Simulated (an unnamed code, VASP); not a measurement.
## P2C3: VASP beside the unnamed code

File INCAR:

```
SYSTEM = P2C3
PREC = Accurate ; ENCUT = 600
EDIFF = 1E-6 ; ISMEAR = 0
SIGMA = 0.1 ; LREAL = .False.
LASPH = .True. ; NELM = 200
ALGO = Normal ; ISIF = 2
LWAVE = .False. ; LCHARG = .True.
ISPIN = 2 ; MAGMOM = 0 0 1 1 1
LORBIT = 11 ; GGA = PE
LELF = .True. ; LVHAR = .True.
NBANDS = 23 ; GGA_COMPAT = .False.
```

KPOINTS

```
Automatic mesh
0
Gamma
  6 6 4
  0 0 0
```

The input POSCAR:

```
P2C3
1.0
    4.1031080600      0.0000000000      0.0000000000
   -2.0515540300      3.5533958100      0.0000000000
    0.0000000000      0.0000000000      5.2325087700
P C
2 3
Direct
    0.3333333300      0.6666666700      0.1991098700
    0.6666666700      0.3333333300      0.8008901300
    0.3333333300      0.6666666700      0.6736396600
    0.6666666700      0.3333333300      0.3263603400
    0.0000000000      0.0000000000      0.0000000000
```

Input for the unnamed code:

```yaml
crystal:
  lattice:
    - [4.10310806, 0.0, 0.0]
    - [-2.05155403, 3.55339581, 0.0]
    - [0.0, 0.0, 5.23250877]
  atoms:
    - { symbol: P, position: [0.33333333, 0.66666667, 0.19910987] }
    - { symbol: P, position: [0.66666667, 0.33333333, 0.80089013] }
    - { symbol: C, position: [0.33333333, 0.66666667, 0.67363966], spin: 1.0 }
    - { symbol: C, position: [0.66666667, 0.33333333, 0.32636034], spin: 1.0 }
    - { symbol: C, position: [0.0, 0.0, 0.0], spin: 1.0 }
basis:
  ecutwfc: 420
kpoints:
  mp_grid: { grid: [6, 6, 4] }
hamiltonian:
  xc: pbe
scf:
  occupations: { method: gaussian, width: 0.1 }
  lower_state_search: "off"
output:
  forces: true
  stress: true
  eigenvalues: true
  populations: true
magnetization:
  spin_polarized: true
```

Change from the starting cell: species swapped into the Si2Rh3 type (P-3m1, No. 164).

Alike in both runs: task single point; functional PBE; k mesh 6 × 6 × 4; occupations gaussian, width 0.1 eV; collinear spin.

|  | VASP | unnamed code |
| --- | --- | --- |
| version | VASP 6.6.1 | unnamed code |
| potentials or method | VASP PAW PBE potentials, release 64 (P, C) | scalar-relativistic, plane waves, PAW |
| plane-wave cutoff (eV) | 600 | 420 |
| valence electrons in the cell | 22 | 22 |

|  | VASP | unnamed code | unnamed code less VASP |
| --- | --- | --- | --- |
| gap on the k mesh at the Fermi level (eV) | none | none | - |
| pressure (GPa) | -26.1 | -26.1 | +0.05 |
| traceless stress, the component that is largest in VASP (GPa) | 3.51 | 3.53 | +0.017 |
| rms of the force components (eV/Å) | 0.637 | 0.637 | -0.0006 |
| net moment per atom (μB) | 0.00 | 0.00 | 0.000 |

Atom by atom the forces differ by 0.002 eV/Å (rms over components). A gap of «none» marks a metal or a gap that the smearing closes. The unnamed code's warnings: seeded moment not kept.

Cost of the runs:

|  | VASP | unnamed code |
| --- | --- | --- |
| wall time | not given | 14 s |
| run on | 1 core | 1 thread |
| processor | Intel Xeon 8259CL | Intel Xeon at 2.7 GHz |
| launch command | `mpirun -np 1 vasp_std > vasp.out` | `dft run input.yaml --threads 1 --pin off --max-ram 2560MiB --backend cpu --events-out ev --progress --plain --runs-dir out` |

Each run was timed once on a host shared with other jobs, which can slow it. A run may also have computed things that aren't shown. The unnamed code was a development build. These times show the scale of the cost.
